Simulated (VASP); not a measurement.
As, 1 atom in the cell. It takes space group Pm-3m (No. 221, cubic). The conventional cell has a = 2.704 Å, b = 2.704 Å, c = 2.704 Å, α = 90.00°, β = 90.00°, γ = 90.00°. As (site symmetry m-3m) has 6 As at 2.70 Å within 3.6 Å. This isn't the form of As at room conditions, which is rhombohedral.

```yaml
Program: VASP 6.6.1
Task: single point
Functional: r2SCAN0
Potentials_or_basis: VASP PAW PBE potentials, release 64 (As)
Cutoff: 500 eV
k_mesh: 5 × 5 × 5
Occupations: fermi-dirac, width 0.05 eV
Spin: no spin polarisation
Dipole_correction: no
Grid_for_exact_exchange_PRECFOCK: Normal
Second_try: not_converged
Further_INCAR_settings: ALGO = All; EDIFF = 1e-06; NBANDS = 8
Share_of_exact_exchange: 0.25
```

Potentials or basis: VASP PAW PBE potentials, release 64 (As).

Launch:

```console
$ cat potpaw_PBE.64/As/POTCAR > POTCAR
$ cp INCAR.step1 INCAR
$ mpirun -np 4 vasp_std > vasp.out
$ cp INCAR.step2 INCAR
$ mpirun -np 4 vasp_std > vasp.out
```

Hardware: 4 MPI ranks on AMD EPYC 7R43 64-Core Processor (Zen 3), on a shared host.

Task: How long does it take, and how much memory?

Result: Wall time 73 s on 4 MPI ranks on AMD EPYC 7R43 64-Core Processor (Zen 3) (shared host), peak memory 0.09 GiB a rank. Counts: k points 10.
